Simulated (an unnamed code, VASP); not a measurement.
# Si2W: VASP beside the unnamed code

INCAR

```
SYSTEM = Si2W
PREC = Accurate ; ENCUT = 600
EDIFF = 1E-6 ; ISMEAR = 0
SIGMA = 0.1 ; LREAL = .FALSE.
LASPH = .TRUE. ; NELM = 60
ALGO = Normal ; ISIF = 3
LWAVE = .FALSE. ; LCHARG = .FALSE.
GGA = PE ; IBRION = 2
NSW = 90 ; EDIFFG = -0.04
```

The input KPOINTS:

```
regular mesh
0
G
  6 6 4
  0 0 0
```

The input POSCAR:

```
Si2W
1.0
    3.3297650000      0.0000000000      0.0000000000
   -1.6648825000      2.8836610800      0.0000000000
    0.0000000000      0.0000000000      5.8730995700
Si W
2 1
Direct
    0.6666666700      0.3333333300      0.6559117700
    0.3333333300      0.6666666700      0.3440882300
    0.0000000000      0.0000000000      0.0000000000
```

Input for the unnamed code:

```yaml
crystal:
  lattice:
    - [3.329765, 0.0, 0.0]
    - [-1.6648825, 2.88366108, 0.0]
    - [0.0, 0.0, 5.87309957]
  atoms:
    - { symbol: Si, position: [0.66666667, 0.33333333, 0.65591177] }
    - { symbol: Si, position: [0.33333333, 0.66666667, 0.34408823] }
    - { symbol: W, position: [0.0, 0.0, 0.0] }
basis:
  ecutwfc: 420
kpoints:
  mp_grid: { grid: [6, 6, 4] }
hamiltonian:
  xc: pbe
scf:
  occupations: { method: gaussian, width: 0.1 }
  lower_state_search: "off"
output:
  forces: true
  stress: true
  eigenvalues: true
relax:
  adjacent_minimum: "off"
  f_tol: 0.04
  max_steps: 70
  cell: { stress_tol: 0.4 }
```

Alike in both runs: task relaxation of cell and atoms; functional PBE; k mesh 6 × 6 × 4; occupations gaussian, width 0.1 eV; no spin polarisation.

|  | VASP | unnamed code |
| --- | --- | --- |
| version | VASP 6.6.1 | unnamed code |
| potentials or method | VASP PAW PBE potentials, release 64 (Si, W_sv) | scalar-relativistic, plane waves, PAW |
| plane-wave cutoff (eV) | 600 | 420 |
| valence electrons in the cell | 22 | 22 |

The unnamed code gave:

| Item | Value |
| --- | --- |
| gap on the k mesh at the Fermi level, each at its own relaxed structure (eV) | none |
| relaxed volume (Å³/atom) | 14.77 |
| relaxed length of the cell vector where the two differ most in proportion (Å) | 2.959 |

Which values does VASP return?

gap on the k mesh at the Fermi level, each at its own relaxed structure (eV): none; relaxed volume (Å³/atom): 14.75; relaxed length of the cell vector where the two differ most in proportion (Å): 2.957.

A gap of «none» marks a metal or a gap that the smearing closes.

The k mesh is coarse, so the values compare programs but aren't converged. Neither program's run includes spin-orbit coupling. Noted on VASP's run: the volume moved by over 15 %.

How long it took:

|  | VASP | unnamed code |
| --- | --- | --- |
| wall time | not given | 24 s |
| run on | 1 core | 1 thread |
| processor | Intel Xeon 6975P-C (Granite Rapids) | Intel Xeon at 2.5 GHz (Skylake/Cascade Lake) |
| launch command | `mpirun -np 1 vasp_std > vasp.out` | `dft run input.yaml --threads 1 --pin off --max-ram 2560MiB --backend cpu --events-out ev --progress --plain --runs-dir out` |

Each run was timed once on a shared host, so it is rough. The unnamed code's time covers its whole relaxation, of 7 steps. The unnamed code was a development build. These times show the scale of the cost.
